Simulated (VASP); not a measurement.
**V: single point with PBE**

V:

```
CELL_PARAMETERS angstrom
0.00000 2.73348 2.73348
2.73348 0.00000 2.73348
2.73348 2.73348 0.00000
ATOMIC_POSITIONS crystal
V 0.00000 0.00000 0.00000
V 0.25000 0.25000 0.25000
```

This isn't the form of V at room conditions, which is bcc.

- Program: VASP 6.6.1
- Task: single point
- Functional: PBE
- Potentials or basis: VASP PAW PBE potentials, release 64 (V_sv)
- Cutoff: 520 eV
- k mesh: 10 × 10 × 10
- Occupations: fermi-dirac, width 0.08 eV
- Spin: collinear spin, ferromagnetic start
- Starting moments: [1.5, 1.5] μB

| Quantity | Value |
| --- | --- |
| Pressure | 0.3 GPa |
| Net moment | 3.75 μB per cell |
| Site moments | V +1.70 μB |
| Valence electrons inside the program's atomic spheres | V 11.66 |

Levels at points of the mesh, in eV from the Fermi level:
Spin up:
```
           k point  band 12  band 13  band 14  band 15  band 16  band 17  band 18  band 19
(0.00, 0.00, 0.00)    -1.52    -1.52    -1.52     0.53     0.53     0.53     2.62     2.62
(0.50, 0.00, 0.00)    -1.52    -1.51    -1.51    -0.68     1.35     1.35     2.08     2.08
(0.50, 0.50, 0.00)    -1.44    -0.85    -0.85     0.46     0.46     2.24     2.24     3.35
```
Spin down:
| k point | band 9 | band 10 | band 11 | band 12 | band 13 | band 14 |
| --- | --- | --- | --- | --- | --- | --- |
| (0.00, 0.00, 0.00) | -4.73 | -0.51 | -0.51 | 0.28 | 0.28 | 0.28 |
| (0.50, 0.00, 0.00) | -1.46 | -1.19 | -0.46 | -0.46 | 0.28 | 0.28 |
| (0.50, 0.50, 0.00) | -1.61 | -1.61 | 0.41 | 0.41 | 0.67 | 0.67 |

Wall time 2.8 min on 1 thread of Intel Xeon 8259CL, on a shared host, peak memory 0.22 GiB.
